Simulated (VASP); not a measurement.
# Mg16O15 (a cell with a defect) in VASP: notebook

Mg16O15 (a cell with a defect) is run at these levels: PBE; tasks: single point.

Everything below comes from runs of VASP 6.6.1. Logs are shortened: lines on timing, memory, paths and dates and some standing lists are left out, and cuts for length are marked.

### Step 1. The cell of the first run

The cell holds a defect, 31 atoms: a = 7.367 Å, b = 7.367 Å, c = 7.367 Å, α = 109.47°, β = 109.47°, γ = 109.47°.

### Step 2. Single point, PBE

Contents of INCAR:

```
  ALGO = Normal
  EDIFF = 1E-6
  ENCUT = 520
  GGA = PE
  GGA_COMPAT = F
  ISIF = 2
  ISMEAR = -1
  LASPH = T
  LCHARG = F
  LREAL = Auto
  LWAVE = F
  NBANDS = 82
  NELM = 120
  PREC = Accurate
  SIGMA = 0.01
```

Contents of KPOINTS:

```
k-points
0
Gamma
  1 1 1
```

Contents of POSCAR:

```
Mg16O15
1.0
   -4.2536075190      4.2536075190      4.2536075190
    4.2536075190     -4.2536075190      4.2536075190
    4.2536075190      4.2536075190     -4.2536075190
Mg O
16 15
Direct
   -0.0000209557     -0.0010130237     -0.0012600651
   -0.0002503989      0.2487726730      0.7483860413
    0.0000397595      0.4990041654      0.4985760605
    0.0000431386      0.7491890920      0.2485266163
    0.2500727301     -0.0008115194      0.7489859483
    0.2488313232      0.2477864362      0.4988777105
    0.2488417042      0.4991689576      0.2473441529
    0.2500629502      0.7487447896     -0.0016076827
    0.5001246262     -0.0008803018      0.4988019001
    0.5001959545      0.2480447906      0.2476986756
    0.5001733167      0.4990203449     -0.0016131163
    0.5000547375      0.7501404750      0.7496045823
    0.7499148055     -0.0010753705      0.2485869094
    0.7500826027      0.2491803304     -0.0012883208
    0.7509400923      0.4991086912      0.7494436239
    0.7512246123      0.7499251723      0.4985506540
    0.0001807998     -0.0008800819      0.4988377589
   -0.0014878934      0.2483274626      0.2479352264
   -0.0001002063      0.4990845600     -0.0016041368
    0.0019727852      0.7500674101      0.7496491833
    0.2492769567     -0.0025309790      0.2479241457
    0.2493899932      0.2485979448     -0.0025816164
    0.2491754352      0.4988881105      0.7493438059
    0.2493927651      0.7499998937      0.4986809145
    0.5001361994     -0.0009193573     -0.0011846751
    0.5000287683      0.2483510841      0.7498552564
    0.4999407292      0.7495977463      0.2476066868
    0.7508967412      0.0008498267      0.7495046571
    0.7508891831      0.2481147728      0.4985862022
    0.7511230926      0.4993144168      0.2478759857
    0.7509860242      0.7501989921      0.0005765406
```

Potentials or basis: VASP PAW PBE potentials, release 64 (Mg, O).

Started as:

```bash
> cat potpaw_PBE.64/Mg/POTCAR potpaw_PBE.64/O/POTCAR > POTCAR
> mpirun -np 1 vasp_gam > vasp.out
```

OUTCAR:

```text
EDIFF = 1E-6
   ENCUT = 520
   GGA = PE
   ISIF = 2
   ISMEAR = -1
   LASPH = T
   LREAL = Auto
   NELM = 120
   PREC = Accurate

 ion  position               nearest neighbor table
   1  1.000  0.999  0.999-  31 2.13  21 2.13  18 2.13  20 2.13  28 2.13  22 2.13   4 3.01   5 3.01
                            15 3.01  13 3.01  12 3.01  14 3.01   2 3.01   6 3.01   7 3.01  16 3.01
   2  1.000  0.249  0.748-  28 2.12  29 2.12  23 2.12  22 2.12  17 2.13  19 2.13   6 3.00  16 3.00
                             7 3.00  15 3.00   9 3.01  13 3.01   5 3.01   8 3.01  14 3.01   3 3.01
   3  0.000  0.499  0.499-  18 2.13  30 2.13  23 2.13  29 2.13  20 2.13  24 2.13  16 3.01   8 3.01
                            10 3.01  14 3.01  15 3.01   6 3.01  12 3.01   7 3.01   2 3.01  13 3.01
   4  0.000  0.749  0.249-  31 2.12  21 2.12  30 2.12  24 2.12  19 2.13  17 2.13   6 3.00   7 3.00
                            16 3.00  15 3.00   1 3.01  13 3.01  11 3.01  14 3.01   9 3.01   8 3.01
   5  0.250  0.999  0.749-  20 2.12  26 2.12  22 2.12  24 2.12  17 2.13  25 2.13   6 3.00  10 3.00
                            16 3.00  12 3.00  11 3.01   1 3.01   8 3.01   2 3.01  14 3.01   3 3.01
   6  0.249  0.248  0.499-  17 2.12  23 2.13  26 2.13  21 2.13  18 2.13   2 3.00   4 3.00   5 3.00
                            13 3.00  11 3.00   9 3.01   3 3.01   1 3.01  15 3.02  12 3.02  10 3.02
   7  0.249  0.499  0.247-  19 2.12  22 2.13  27 2.13  24 2.13  18 2.13   8 3.00  14 3.00   4 3.00
                             2 3.00   9 3.01   3 3.01   1 3.01  11 3.01  12 3.02  16 3.02  10 3.02
   8  0.250  0.749  0.998-  23 2.12  20 2.12  27 2.12  21 2.12  19 2.13  25 2.13   7 3.00  12 3.00
                            15 3.00  10 3.00   3 3.01  11 3.01   5 3.01  13 3.01   2 3.01   4 3.01
   9  0.500  0.999  0.499-  24 2.13  28 2.13  29 2.13  21 2.13  26 2.13  27 2.13   2 3.01  12 3.01
[... 16 lines left out ...]
  18  0.999  0.248  0.248-  14 2.12  13 2.12   3 2.13   1 2.13   7 2.13   6 2.13
  19  1.000  0.499  0.998-   7 2.12  15 2.12   8 2.13  14 2.13   4 2.13   2 2.13
  20  0.002  0.750  0.750-   5 2.12   8 2.12   1 2.13   3 2.13  16 2.13  15 2.13
  21  0.249  0.997  0.248-   4 2.12   8 2.12   1 2.13   9 2.13   6 2.13  10 2.13
  22  0.249  0.249  0.997-   5 2.12   2 2.12  11 2.13   1 2.13   7 2.13  10 2.13
  23  0.249  0.499  0.749-   8 2.12   2 2.12  11 2.13   3 2.13   6 2.13  12 2.13
  24  0.249  0.750  0.499-   4 2.12   5 2.12   9 2.13   3 2.13  12 2.13   7 2.13
  25  0.500  0.999  0.999-  10 2.12  12 2.12  13 2.13   8 2.13   5 2.13  14 2.13
  26  0.500  0.248  0.750-  14 2.12   5 2.12  11 2.12   9 2.13   6 2.13  15 2.14
  27  0.500  0.750  0.248-   8 2.12  13 2.12  11 2.13   9 2.13   7 2.13  16 2.13
  28  0.751  0.001  0.750-   2 2.12  14 2.12   9 2.13   1 2.13  12 2.13  16 2.14
  29  0.751  0.248  0.499-   2 2.12  13 2.12   9 2.13   3 2.13  10 2.13  15 2.13
  30  0.751  0.499  0.248-   4 2.12  14 2.12   3 2.13  11 2.13  16 2.13  10 2.14
  31  0.751  0.750  0.001-  13 2.12   4 2.12   1 2.13  11 2.13  12 2.13  15 2.14

  LATTYP: Found a body centered cubic cell.
 ALAT       =     8.5072150380

  Lattice vectors:

 A1 = (  -4.2536075190,   4.2536075190,   4.2536075190)
 A2 = (   4.2536075190,  -4.2536075190,   4.2536075190)
 A3 = (   4.2536075190,   4.2536075190,  -4.2536075190)

Analysis of symmetry for initial positions (statically):
=====================================================================
 Subroutine PRICEL returns:
 Original cell was already a primitive cell.

 Routine SETGRP: Setting up the symmetry group for a
 body centered cubic supercell.

 Subroutine GETGRP returns: Found  1 space group operations
 (whereof  1 operations were pure point group operations)
 out of a pool of 48 trial point group operations.

The static configuration has the point symmetry C_1 .

Analysis of symmetry for dynamics (positions and initial velocities):
=====================================================================
 Subroutine PRICEL returns:
 Original cell was already a primitive cell.

 Routine SETGRP: Setting up the symmetry group for a
 body centered cubic supercell.

 Subroutine GETGRP returns: Found  1 space group operations
 (whereof  1 operations were pure point group operations)
 out of a pool of 48 trial point group operations.

The dynamic configuration has the point symmetry C_1 .

 Subroutine INISYM returns: Found  1 space group operations
 (whereof  1 operations are pure point group operations),
 and found     1 'primitive' translations

----------------------------------------------------------------------------------------

                                     Primitive cell

  volume of cell :     307.8451

  direct lattice vectors                    reciprocal lattice vectors
    -4.253607519  4.253607519  4.253607519     0.000000000  0.117547281  0.117547281
     4.253607519 -4.253607519  4.253607519     0.117547281  0.000000000  0.117547281
[... 77 lines left out ...]
 Grid dimensions read from file:
 generate k-points for:    1    1    1

 Generating k-lattice:

  Cartesian coordinates                     Fractional coordinates (reciprocal lattice)
     0.000000000  0.117547281  0.117547281     1.000000000  0.000000000  0.000000000
     0.117547281  0.000000000  0.117547281     0.000000000  1.000000000  0.000000000
     0.117547281  0.117547281  0.000000000     0.000000000  0.000000000  1.000000000

  Length of vectors
     0.166236960  0.166236960  0.166236960

  Shift w.r.t. Gamma in fractional coordinates (k-lattice)
     0.000000000  0.000000000  0.000000000

 Subroutine IBZKPT returns following result:
 ===========================================

 Found      1 irreducible k-points:

 Following reciprocal coordinates:
            Coordinates               Weight
  0.000000  0.000000  0.000000      1.000000
   k-points           NKPTS =      1   k-points in BZ     NKDIM =      1   number of bands    NBANDS=     82
   number of dos      NEDOS =    301   number of ions     NIONS =     31
   total plane-waves  NPLWV = 175616
   dimension x,y,z NGX =    56 NGY =   56 NGZ =   56
   dimension x,y,z NGXF=   112 NGYF=  112 NGZF=  112
   ions per type =              16  15
   NGX,Y,Z   is equivalent  to a cutoff of  12.64, 12.64, 12.64 a.u.
   NGXF,Y,Z  is equivalent  to a cutoff of  25.27, 25.27, 25.27 a.u.
 SYSTEM =  unknown system
   PREC   = accura    normal or accurate (medium, high low for compatibility)
   ISTART =      0    job   : 0-new  1-cont  2-samecut
   ICHARG =      2    charge: 1-file 2-atom 10-const
   ISPIN  =      1    spin polarized calculation?
   LNONCOLLINEAR =      F non collinear calculations
   LSORBIT =      F    spin-orbit coupling
   LASPH  =      T    aspherical Exc in radial PAW
   ENCUT  =  520.0 eV  38.22 Ry    6.18 a.u.  13.70 13.70 13.70*2*pi/ulx,y,z
   NELM   =    120;   NELMIN=  2; NELMDL= -5     # of ELM steps
   EDIFF  = 0.1E-05   stopping-criterion for ELM
   LREAL  =      T    real-space projection
   EDIFFG = 0.1E-04   stopping-criterion for IOM
   NSW    =      0    number of steps for IOM
   IBRION =     -1    ionic relax: 0-MD 1-quasi-New 2-CG
   NFREE  =      0    steps in history (QN), initial steepest desc. (CG)
   ISIF   =      2    stress and relaxation
   ISYM   =      2    0-nonsym 1-usesym 2-fastsym
   POTIM  = 0.5000    time-step for ionic-motion
   TEBEG  =    0.0;   TEEND  =   0.0 temperature during run
   PSTRESS=    0.0 pullay stress
   NELECT =     122.0000    total number of electrons
   NUPDOWN=      -1.0000    fix difference up-down
   EMIN   =  10.00;   EMAX   =-10.00  energy-range for DOS
   EFERMI =   0.00;   METHOD = LEGACY
   ISMEAR =    -1;   SIGMA  =   0.01  broadening in eV -4-tet -1-fermi 0-gaus
   EFERMI_NEDOS =   21; number of points for ismear=-14 and -15
   IALGO  =     38    algorithm
   IMIX   =      4    mixing-type and parameters
     AMIX     =   0.40;   BMIX     =  1.00
     AMIX_MAG =   1.60;   BMIX_MAG =  1.00
  volume/ion in A,a.u.               =       9.93        67.01
  Fermi-wavevector in a.u.,A,eV,Ry     =   1.202497  2.272390 19.674014  1.445999
  Thomas-Fermi vector in A             =   2.338277
   LORBIT       =      0    0 simple, 1 ext, 2 COOP (PROOUT), +10 PAW based schemes
   GGA     = PE    functional components
   LHFCALC =     F    Hartree Fock is set to
   AEXX    =    0.0000 exact exchange contribution
   IVDW    =     0    specifies the selected vdW correction
   LEPSILON=     F    determine dielectric tensor
   LRPA    =     F    only Hartree local field effects (RPA)
 non-spin polarized calculation
  energy-cutoff  :      520.00
  volume of cell :      307.85
 maximum number of plane-waves:      4196
 NGX is ok and might be reduce to    54

 number of electron     122.0000031 magnetization

 Free energy of the ion-electron system (eV)
  ---------------------------------------------------
  ext. energy  EPLUGINS =         0.00000000
  ---------------------------------------------------
  free energy    TOTEN  =      -179.19855474 eV

  energy without entropy =     -179.19855474  energy(sigma->0) =     -179.19855474

 E-fermi :   4.8377     XC(G=0): -10.8273

 val. band max:        4.5436698567   @ k =   0.0000   0.0000   0.0000
 cond. band min:       8.3488517784   @ k =   0.0000   0.0000   0.0000
 fundamental gap:      3.8051819217
 Fermi energy:         4.8376885867

 k-point     1 :       0.0000    0.0000    0.0000
  band No.  band energies     occupation
      1     -14.2407      2.00000
      2     -13.1799      2.00000
      3     -13.1782      2.00000
      4     -13.1775      2.00000
      5     -13.1696      2.00000
      6     -13.1689      2.00000
[... 65 lines left out ...]
     72      12.0555      0.00000
     73      12.0558      0.00000
 [bands above 73 left out]

------------------------ aborting loop because EDIFF is reached ----------------------------------------

  FORCE on cell =-STRESS in cart. coord.  units (eV):
  Direction    XX          YY          ZZ          XY          YZ          ZX
  --------------------------------------------------------------------------------------
  -------------------------------------------------------------------------------------
  Total        1.5389424      1.5207349      1.5400330     -0.0008739     -0.0017110     -0.0015768
  in kB        8.0094135      7.9146524      8.0150895     -0.0045482     -0.0089047     -0.0082063
  external PRESSURE =       7.9797185 kB  Pullay stress =       0.0000000 kB

 VOLUME and BASIS-vectors are now :
 -----------------------------------------------------------------------------
  energy-cutoff  :      520.00
  volume of cell :      307.85
      direct lattice vectors                 reciprocal lattice vectors
    -4.253607519  4.253607519  4.253607519     0.000000000  0.117547281  0.117547281
     4.253607519 -4.253607519  4.253607519     0.117547281  0.000000000  0.117547281
     4.253607519  4.253607519 -4.253607519     0.117547281  0.117547281  0.000000000

 POSITION                                       TOTAL-FORCE (eV/Angst)
 -----------------------------------------------------------------------------------
      4.24403      4.25247      4.25457         0.007962      0.002690      0.016333
     -0.01102      6.37770      2.12738         0.011942      0.014557      0.009126
      4.24315     -0.00165      0.00199        -0.003449      0.003960      0.009105
      4.24371     -2.12944      2.12981        -0.001702      0.014785     -0.001022
      6.37234     -0.00055      2.12797        -0.008520      0.000157      0.003880
      2.11759      2.12647     -0.00961        -0.007783     -0.012559     -0.389528
[... 23 lines left out ...]
     -0.01673      2.12546      4.26450         0.175281      0.005841     -0.195703
     -0.00090      0.00580      6.38300        -0.201379     -0.194264     -0.002687
 -----------------------------------------------------------------------------------
    total drift:                                0.047561      0.008401     -0.013428

  FREE ENERGIE OF THE ION-ELECTRON SYSTEM (eV)
  ---------------------------------------------------
  free  energy   TOTEN  =      -179.1985547440 eV

  energy  without entropy=     -179.1985547440  energy(sigma->0) =     -179.19855474
```

Run time: 2.4 min. Hardware: 1 thread of Intel Xeon 8259CL, shared host; peak memory 0.39 GiB.

Results:

```yaml
Free_energy: -179.1986 eV
Pressure: 0.8 GPa
Largest_force: 0.421 eV/Å
Band_gap_on_the_k_mesh: 3.81 eV
```

Forces on the atoms (eV/Å):
```
Mg   0.008  0.003  0.016
Mg   0.012  0.015  0.009
Mg  -0.003  0.004  0.009
Mg  -0.002  0.015 -0.001
Mg  -0.009  0.000  0.004
Mg  -0.008 -0.013 -0.390
Mg  -0.005 -0.395 -0.005
Mg   0.020  0.001  0.000
Mg  -0.006 -0.009 -0.005
Mg  -0.406 -0.011 -0.008
Mg   0.020  0.006 -0.016
Mg   0.409 -0.001  0.000
Mg   0.003  0.001  0.005
Mg  -0.002  0.006  0.000
Mg   0.003  0.421 -0.003
Mg   0.010 -0.010  0.409
O    0.001 -0.006 -0.007
O    0.003  0.181  0.181
O    0.004  0.004 -0.004
O   -0.003 -0.192 -0.193
O    0.180  0.004  0.182
O    0.162  0.178 -0.006
O   -0.177 -0.001  0.192
O   -0.180  0.183 -0.007
O   -0.001 -0.008  0.003
O   -0.016 -0.191  0.196
O    0.013  0.188 -0.174
O   -0.191  0.005 -0.189
O    0.189 -0.187  0.001
O    0.175  0.006 -0.196
O   -0.201 -0.194 -0.003
```

Caveat: the k points lie up to 1.04 Å⁻¹ apart.

[end of part 1 of 2]
